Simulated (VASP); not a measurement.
HfGa2Te3, 6 atoms in the cell. Symmetry: I4/mmm, No. 139, tetragonal system. The conventional cell has a = 5.861 Å, b = 5.861 Å, c = 12.392 Å, α = 90.00°, β = 90.00°, γ = 90.00°. Within 3.9 Å of Hf (site symmetry 4/mmm) lie 4 Te at 2.93 Å. Ga (site symmetry -4m2) has 6 Te at 3.10 to 4.26 Å and 4 Ga at 4.14 Å and 4 Hf at 4.26 Å within 4.3 Å. Within 3.9 Å of Te (site symmetry mmm) lie 2 Hf at 2.93 Å and 2 Te at 2.93 Å and 2 Ga at 3.10 Å. Within 3.9 Å of Te (site symmetry 4/mmm) lie 4 Te at 2.93 Å. The cell was generated, and may not be a known phase.

```yaml
Program: VASP 6.6.1
Task: single point
Functional: PBE
Potentials_or_basis: VASP PAW PBE potentials, release 64 (Hf_pv, Ga_d, Te)
Cutoff: 520 eV
k_mesh: 10 × 10 × 10
Occupations: gaussian, width 0.1 eV
Spin: no spin polarisation
Dipole_correction: no
Further_INCAR_settings: ALGO = Normal; EDIFF = 1e-06; NBANDS = 36
```

Potentials or basis: VASP PAW PBE potentials, release 64 (Hf_pv, Ga_d, Te).

The run is started by

```sh
$ cat potpaw_PBE.64/Hf_pv/POTCAR potpaw_PBE.64/Ga_d/POTCAR potpaw_PBE.64/Te/POTCAR > POTCAR
$ mpirun -np 1 vasp_std > vasp.out
```

Hardware: 1 thread of Intel(R) Xeon(R) 6975P-C (Granite Rapids), with other jobs on the host.

Question: How long does it take, and how much memory?

Answer: It took 8.8 min on 1 thread of Intel(R) Xeon(R) 6975P-C (Granite Rapids), on a shared host, peak memory 0.94 GiB. Counts: scf iterations 15, k points 102.
